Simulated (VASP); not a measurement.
# GaN in VASP: settings compared, part 2 of 3

VASP 6.6.1.

**3. Single point, PBE+D3(BJ)**

File INCAR:

```
  PREC = Accurate
  ENCUT = 520
  EDIFF = 1E-6
  ISMEAR = 0
  SIGMA = 0.03
  LREAL = Auto
  LASPH = T
  NELM = 120
  ALGO = Normal
  ISIF = 2
  LWAVE = F
  LCHARG = F
  LDIPOL = T
  IDIPOL = 3
  DIPOL = 0.5 0.5 0.261
  GGA = PE
  IVDW = 12
  NBANDS = 366
  GGA_COMPAT = F
  NELMDL = -8
```

File KPOINTS:

```
Automatic mesh
0
Gamma
  1 1 1
```

File POSCAR:

```
GaN
1.0
    9.5670000000      0.0000000000      0.0000000000
    0.0000000000     10.3700000000      0.0000000000
    0.0000000000      0.0000000000     21.9440950296
Ga N
36 36
Direct
    0.1666666700      0.0000000000      0.1139258600
    0.0000000000      0.2500000000      0.1558772400
    0.0000020800      0.0062096500      0.2415676000
    0.1666682800      0.2570500500      0.2812766700
    0.1666769900      0.0041944700      0.3711771700
    0.0000083200      0.2710041200      0.3973162500
    0.1666666700      0.5000000000      0.1139258600
    0.0000000000      0.7500000000      0.1558772400
    0.0000050500      0.5062103500      0.2415629700
    0.1666629900      0.7570261100      0.2812818000
    0.1666563700      0.5041975500      0.3711939400
   -0.0000058200      0.7710942700      0.3973355800
    0.5000000000      0.0000000000      0.1139258600
    0.3333333300      0.2500000000      0.1558772400
    0.3333362100      0.0062093400      0.2415680900
    0.5000031000      0.2570341000      0.2812759700
    0.5000143500      0.0042007300      0.3711919300
    0.3333378900      0.2710411300      0.3973158500
    0.5000000000      0.5000000000      0.1139258600
    0.3333333300      0.7500000000      0.1558772400
    0.3333346700      0.5062144700      0.2415636400
    0.5000014700      0.7570449700      0.2812751100
    0.4999987500      0.5041952400      0.3711765600
    0.3333376000      0.7710542700      0.3973232000
    0.8333333300      0.0000000000      0.1139258600
    0.6666666700      0.2500000000      0.1558772400
    0.6666724600      0.0062096900      0.2415683400
    0.8333347800      0.2570426800      0.2812762500
    0.8333220600      0.0041984200      0.3711856000
    0.6666753300      0.2710839100      0.3973208400
    0.8333333300      0.5000000000      0.1139258600
    0.6666666700      0.7500000000      0.1558772400
    0.6666735700      0.5062148400      0.2415614400
    0.8333388600      0.7570345200      0.2812790400
    0.8333570300      0.5041925700      0.3711823500
    0.6666670100      0.7710162700      0.3973224600
    0.1666666700      0.1885000000      0.1139258600
    0.0000000000      0.4385000000      0.1558772400
    0.0000022600      0.1933114000      0.2426857000
    0.1666707700      0.4445952700      0.2822241900
    0.1666783300      0.1918399000      0.3686484100
    0.0000059300      0.4451968500      0.4085408100
    0.1666666700      0.6885000000      0.1139258600
    0.0000000000      0.9385000000      0.1558772400
    0.0000001000      0.6933106800      0.2426833900
    0.1666680900      0.9445738300      0.2822207400
    0.1666500800      0.6918598700      0.3686715200
    0.0000031200      0.9452982700      0.4085588800
    0.5000000000      0.1885000000      0.1139258600
    0.3333333300      0.4385000000      0.1558772400
    0.3333340900      0.1933123800      0.2426851700
    0.5000069200      0.4445815200      0.2822164200
    0.5000158500      0.1918594800      0.3686607800
    0.3333356600      0.4452342300      0.4085326700
    0.5000000000      0.6885000000      0.1139258600
    0.3333333300      0.9385000000      0.1558772400
    0.3333324500      0.6933128900      0.2426851400
    0.5000052500      0.9445877000      0.2822205100
    0.4999907200      0.6918450200      0.3686541200
    0.3333456500      0.9452513100      0.4085453200
    0.8333333300      0.1885000000      0.1139258600
    0.6666666700      0.4385000000      0.1558772400
    0.6666705700      0.1933134100      0.2426822800
    0.8333361000      0.4445891800      0.2822203800
    0.8333195600      0.1918519300      0.3686543100
    0.6666746700      0.4452772600      0.4085421900
    0.8333333300      0.6885000000      0.1139258600
    0.6666666700      0.9385000000      0.1558772400
    0.6666682200      0.6933112000      0.2426850600
    0.8333393800      0.9445802700      0.2822199700
    0.8333543000      0.6918475400      0.3686635000
    0.6666706800      0.9452123200      0.4085393600
```

Potentials or basis: VASP PAW PBE potentials, release 64 (Ga_d, N).

Started as:

```console
$ cat potpaw_PBE.64/Ga_d/POTCAR potpaw_PBE.64/N/POTCAR > POTCAR
$ mpirun -np 1 vasp_gam > vasp.out
```

Wall time 1.7 h (1 thread of Intel Xeon 8259CL, shared host); peak memory 1.6 GiB.

Results (log left out):

```yaml
Free_energy: -426.8450 eV
Largest_force: 2.454 eV/Å
Band_gap_on_the_k_mesh: 0.69 eV
Dispersion_energy_per_atom: -0.189 eV
```

Forces in eV/Å, atoms in the order of the input:
```
Ga   0.000  1.904  1.548
Ga   0.000 -0.977 -1.235
Ga   0.000  0.003  0.006
Ga   0.000  0.003 -0.006
Ga   0.000 -0.008  0.031
Ga  -0.001  0.032  0.012
Ga   0.000  1.904  1.548
Ga   0.000 -0.976 -1.235
Ga   0.000  0.003  0.007
Ga   0.000  0.003 -0.005
Ga   0.001 -0.008  0.029
Ga   0.000  0.029  0.010
Ga   0.000  1.904  1.548
Ga   0.000 -0.977 -1.235
Ga   0.000  0.003  0.006
Ga   0.000  0.004 -0.005
Ga   0.000 -0.008  0.028
Ga   0.000  0.030  0.011
Ga   0.000  1.904  1.548
Ga   0.000 -0.976 -1.235
Ga   0.000  0.003  0.007
Ga   0.000  0.003 -0.005
Ga   0.000 -0.008  0.029
Ga  -0.001  0.030  0.011
Ga   0.000  1.904  1.548
Ga   0.000 -0.977 -1.235
Ga   0.000  0.004  0.006
Ga   0.000  0.003 -0.006
Ga   0.001 -0.008  0.029
Ga  -0.001  0.028  0.011
Ga   0.000  1.904  1.548
Ga   0.000 -0.976 -1.235
Ga  -0.001  0.003  0.007
Ga   0.000  0.003 -0.005
Ga   0.000 -0.008  0.030
Ga   0.000  0.031  0.011
N    0.000 -0.616  0.418
N    0.000 -0.313 -0.753
N    0.000 -0.002  0.005
N    0.000 -0.001 -0.015
N    0.000 -0.006  0.008
N   -0.001 -0.018 -0.017
N    0.000 -0.616  0.417
N    0.000 -0.313 -0.752
N    0.000 -0.002  0.005
N    0.000 -0.001 -0.014
N    0.001 -0.006  0.007
N    0.000 -0.021 -0.018
N    0.000 -0.616  0.417
N    0.000 -0.313 -0.753
N    0.000 -0.002  0.005
N    0.000 -0.001 -0.015
N    0.000 -0.007  0.007
N    0.000 -0.019 -0.016
N    0.000 -0.616  0.418
N    0.000 -0.313 -0.752
N    0.000 -0.002  0.005
N    0.000 -0.001 -0.014
N    0.000 -0.006  0.007
N   -0.001 -0.019 -0.018
N    0.000 -0.616  0.417
N    0.000 -0.313 -0.753
N    0.000 -0.002  0.005
N    0.000 -0.001 -0.015
N    0.000 -0.007  0.008
N    0.000 -0.019 -0.017
N    0.000 -0.616  0.418
N    0.000 -0.313 -0.752
N    0.000 -0.001  0.005
N    0.000 -0.001 -0.013
N    0.000 -0.005  0.007
N    0.000 -0.018 -0.017
```

Levels at points of the mesh, in eV from the valence-band top:
```
           k point  band 321  band 322  band 323  band 324  band 325  band 326  band 327  band 328
(0.00, 0.00, 0.00)     -0.26     -0.26     -0.26      0.00      0.69      1.45      1.79      1.79
```

Caveat: the k points lie up to 0.66 Å⁻¹ apart.

**4. Single point, RPBE**

File INCAR:

```
  PREC = Accurate
  ENCUT = 520
  EDIFF = 1E-6
  ISMEAR = 0
  SIGMA = 0.03
  LREAL = Auto
  LASPH = True
  NELM = 120
  ALGO = Normal
  ISIF = 2
  LWAVE = False
  LCHARG = False
  GGA = RP
  NBANDS = 366
  GGA_COMPAT = False
  NELMDL = -8
```

KPOINTS is that of step 3.

POSCAR is that of step 3.

Potentials or basis: VASP PAW PBE potentials, release 64 (Ga_d, N).

Started as:

```console
$ cat potpaw_PBE.64/Ga_d/POTCAR potpaw_PBE.64/N/POTCAR > POTCAR
$ mpirun -np 1 vasp_gam > vasp.out
```

OUTCAR:

```text
PREC = Accurate
   ENCUT = 520
   EDIFF = 1E-6
   ISMEAR = 0
   LREAL = Auto
   LASPH = True
   NELM = 120
   ISIF = 2
   GGA = RP
   NELMDL = -8

 ion  position               nearest neighbor table
   1  0.167  0.000  0.114-  56 1.95  44 1.95  37 1.95
   2  0.000  0.250  0.156-  37 1.95  61 1.95  38 1.95  39 1.99
   3  0.000  0.006  0.242-  70 1.94  46 1.94  39 1.94  44 2.01
   4  0.167  0.257  0.281-  51 1.92  39 1.92  40 1.94  41 2.03
   5  0.167  0.004  0.371-  60 1.89  48 1.89  41 1.95  46 2.05
   6  0.000  0.271  0.397-  42 1.82  41 1.90  65 1.90
   7  0.167  0.500  0.114-  50 1.95  38 1.95  43 1.95
   8  0.000  0.750  0.156-  43 1.95  67 1.95  44 1.95  45 1.99
   9  0.000  0.506  0.242-  40 1.94  64 1.94  45 1.94  38 2.01
  10  0.167  0.757  0.281-  45 1.92  57 1.92  46 1.94  47 2.03
  11  0.167  0.504  0.371-  42 1.89  54 1.89  47 1.95  40 2.05
  12  1.000  0.771  0.397-  48 1.82  71 1.90  47 1.90
  13  0.500  0.000  0.114-  56 1.95  68 1.95  49 1.95
  14  0.333  0.250  0.156-  37 1.95  49 1.95  50 1.95  51 1.99
  15  0.333  0.006  0.242-  58 1.94  46 1.94  51 1.94  56 2.01
  16  0.500  0.257  0.281-  51 1.92  63 1.92  52 1.94  53 2.03
[... 366 lines left out ...]
 k-point     1 :       0.0000    0.0000    0.0000
  band No.  band energies     occupation
      1     -17.2806      2.00000
      2     -17.0140      2.00000
      3     -16.8890      2.00000
      4     -16.8545      2.00000
      5     -16.8545      2.00000
      6     -16.7664      2.00000
[... 328 lines left out ...]
    335       2.1394      0.00000
    336       2.1395      0.00000
 [bands above 336 left out]

------------------------ aborting loop because EDIFF is reached ----------------------------------------

  FORCE on cell =-STRESS in cart. coord.  units (eV):
  Direction    XX          YY          ZZ          XY          YZ          ZX
  --------------------------------------------------------------------------------------
  -------------------------------------------------------------------------------------
  Total       60.7925062     31.3151538     12.6376881     -0.0007640     -6.9261317     -0.0049050
  in kB       44.7392217     23.0458603      9.3004939     -0.0005622     -5.0971700     -0.0036098
  external PRESSURE =      25.6951920 kB  Pullay stress =       0.0000000 kB

 VOLUME and BASIS-vectors are now :
 -----------------------------------------------------------------------------
  energy-cutoff  :      520.00
  volume of cell :     2177.07
      direct lattice vectors                 reciprocal lattice vectors
     9.567000000  0.000000000  0.000000000     0.104525975  0.000000000  0.000000000
     0.000000000 10.370000000  0.000000000     0.000000000  0.096432015  0.000000000
     0.000000000  0.000000000 21.944095030     0.000000000  0.000000000  0.045570346

 POSITION                                       TOTAL-FORCE (eV/Angst)
 -----------------------------------------------------------------------------------
      1.59450      0.00000      2.50000         0.000006      1.883310      1.289512
      0.00000      2.59250      3.42058        -0.000011     -1.000316     -1.338572
      0.00002      0.06439      5.30098         0.000366     -0.001533     -0.021780
      1.59452      2.66561      6.17236         0.000210      0.003351      0.013495
      1.59460      0.04350      8.14515         0.000401     -0.023895      0.125039
      0.00008      2.81031      8.71875        -0.000606      0.000112      0.225653
[... 64 lines left out ...]
      7.97270      7.17446      8.08999         0.000116     -0.024876      0.090270
      6.37804      9.80185      8.96503         0.000215      0.042853      0.246797
 -----------------------------------------------------------------------------------
    total drift:                               -0.000339     -0.018431     -0.009841

  FREE ENERGIE OF THE ION-ELECTRON SYSTEM (eV)
  ---------------------------------------------------
  free  energy   TOTEN  =      -385.3714318719 eV

  energy  without entropy=     -385.3714318719  energy(sigma->0) =     -385.37143187
```

OSZICAR:

```text
N       E                     dE             d eps       ncg     rms          rms(c)
DAV:   1     0.126384455831E+05    0.12638E+05   -0.29477E+05   756   0.269E+03
DAV:   2     0.325480167731E+04   -0.93836E+04   -0.91227E+04   732   0.784E+02
DAV:   3     0.126426159954E+03   -0.31284E+04   -0.29771E+04   968   0.313E+02
[... 27 lines left out ...]
DAV:  31    -0.385371421402E+03   -0.15903E-04   -0.88072E-07   512   0.321E-03    0.431E-04
DAV:  32    -0.385371427279E+03   -0.58775E-05   -0.45581E-07   488   0.276E-03    0.362E-04
DAV:  33    -0.385371430298E+03   -0.30186E-05   -0.19516E-07   480   0.206E-03    0.273E-04
DAV:  34    -0.385371431601E+03   -0.13026E-05   -0.21178E-07   504   0.129E-03    0.243E-04
DAV:  35    -0.385371431872E+03   -0.27125E-06   -0.50557E-08   480   0.110E-03
   1 F= -.38537143E+03 E0= -.38537143E+03  d E =-.617090E-17
```

Wall time 34 min (1 thread of Intel Xeon 6975P-C (Granite Rapids), shared host); peak memory 1.7 GiB.

What came out:

```yaml
Free_energy: -385.3714 eV
Largest_force: 2.283 eV/Å
Band_gap_on_the_k_mesh: 0.72 eV
```

Forces in eV/Å, atoms in the order of the input:
```
Ga   0.000  1.883  1.290
Ga   0.000 -1.000 -1.339
Ga   0.000 -0.002 -0.022
Ga   0.000  0.003  0.013
Ga   0.000 -0.024  0.125
Ga  -0.001  0.000  0.226
Ga   0.000  1.883  1.289
Ga   0.000 -1.000 -1.339
Ga   0.000 -0.002 -0.020
Ga   0.000  0.004  0.015
Ga   0.001 -0.023  0.123
Ga   0.000 -0.003  0.224
Ga   0.000  1.883  1.290
Ga   0.000 -1.000 -1.339
Ga   0.000 -0.001 -0.022
Ga   0.000  0.004  0.014
Ga   0.000 -0.023  0.123
Ga   0.000 -0.002  0.225
Ga   0.000  1.883  1.289
Ga   0.000 -1.000 -1.339
Ga   0.000 -0.002 -0.020
Ga   0.000  0.003  0.015
Ga   0.000 -0.023  0.124
Ga  -0.001 -0.002  0.225
Ga   0.000  1.883  1.289
Ga   0.000 -1.000 -1.339
Ga   0.000 -0.001 -0.022
Ga   0.000  0.004  0.014
Ga   0.001 -0.023  0.124
Ga  -0.001 -0.004  0.225
Ga   0.000  1.883  1.289
Ga   0.000 -1.000 -1.339
Ga  -0.001 -0.002 -0.020
Ga   0.000  0.003  0.015
Ga   0.000 -0.023  0.125
Ga   0.000 -0.001  0.225
N    0.000 -0.577  0.183
N    0.000 -0.314 -0.817
N    0.000  0.004  0.000
N    0.000  0.010  0.003
N    0.001 -0.026  0.091
N   -0.001  0.044  0.246
N    0.000 -0.577  0.183
N    0.000 -0.313 -0.816
N    0.000  0.004  0.000
N    0.000  0.010  0.004
N    0.001 -0.026  0.090
N    0.000  0.040  0.245
N    0.000 -0.577  0.183
N    0.000 -0.314 -0.817
N    0.000  0.003  0.000
N    0.000  0.010  0.004
N    0.000 -0.027  0.090
N    0.000  0.043  0.247
N    0.000 -0.577  0.183
N    0.000 -0.313 -0.816
N    0.000  0.004  0.000
N    0.000  0.011  0.005
N    0.000 -0.025  0.091
N   -0.001  0.042  0.246
N    0.000 -0.577  0.183
N    0.000 -0.314 -0.817
N    0.000  0.003  0.000
N    0.000  0.010  0.004
N    0.000 -0.026  0.091
N    0.000  0.042  0.247
N    0.000 -0.577  0.183
N    0.000 -0.314 -0.816
N    0.000  0.004  0.000
N    0.000  0.010  0.005
N    0.000 -0.025  0.090
N    0.000  0.043  0.247
```

Levels at points of the mesh, in eV from the valence-band top:
```
           k point  band 321  band 322  band 323  band 324  band 325  band 326  band 327  band 328
(0.00, 0.00, 0.00)     -0.27     -0.26     -0.26      0.00      0.72      1.48      1.82      1.82
```

Caveat: the k points lie up to 0.66 Å⁻¹ apart; the PAW data sets were made with another functional, which shifts forces and pressure a little.

(Continued in part 3 of 3.)
